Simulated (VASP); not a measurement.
Input of a VASP 6.6.1 run:

INCAR

```
SYSTEM = AlGaN2
  PREC = Accurate
  ENCUT = 600
  EDIFF = 1E-6
  ISMEAR = 0
  SIGMA = 0.1
  LREAL = .False.
  LASPH = .True.
  NELM = 120
  ALGO = Normal
  ISIF = 2
  LWAVE = .False.
  LCHARG = .True.
  GGA = PE
  LELF = .True.
  LVHAR = .True.
  NBANDS = 36
  GGA_COMPAT = .False.
```

Contents of KPOINTS:

```
regular mesh
0
Gamma
  6 6 6
  0 0 0
```

POSCAR

```
AlGaN2
1.0
   -3.1505000000      0.0000000000      0.0000000000
    0.0000000000      5.4568260692      0.0000000000
    1.5752500000     -2.7284130346     -5.0835000000
Al Ga N
2 2 4
Direct
    0.0000000000      0.3333333300      0.0000000000
    0.7500000000      0.4166666700      0.5000000000
    0.5000000000      0.8333333300      0.0000000000
    0.2500000000      0.9166666700      0.5000000000
    0.8115000000      0.1448333300      0.6230000000
    0.3115000000      0.6448333300      0.6230000000
    0.5615000000      0.2281666700      0.1230000000
    0.0615000000      0.7281666700      0.1230000000
```

Potentials or basis: VASP PAW PBE potentials, release 64 (Al, Ga_d, N).

Run with:

```bash
$ cat potpaw_PBE.64/Al/POTCAR potpaw_PBE.64/Ga_d/POTCAR potpaw_PBE.64/N/POTCAR > POTCAR
$ mpirun -np 1 vasp_std > vasp.out
```

(1) Predict the largest force.

(2) What does it give for the pressure?

(3) Predict the band gap on the k mesh.

Answers

(1) 1.340 eV/Å.

(2) 4.9 GPa.

(3) 2.98 eV.

Caveat: the cell stands under pressure; forces of over 1 eV/Å act on the atoms, so gaps and moduli don't describe the material at rest.

Cost: the PBE single point behind this (8 atoms in its input) took 7.2 min on one MPI rank of virtual AMD Turin. The host was shared with other jobs.
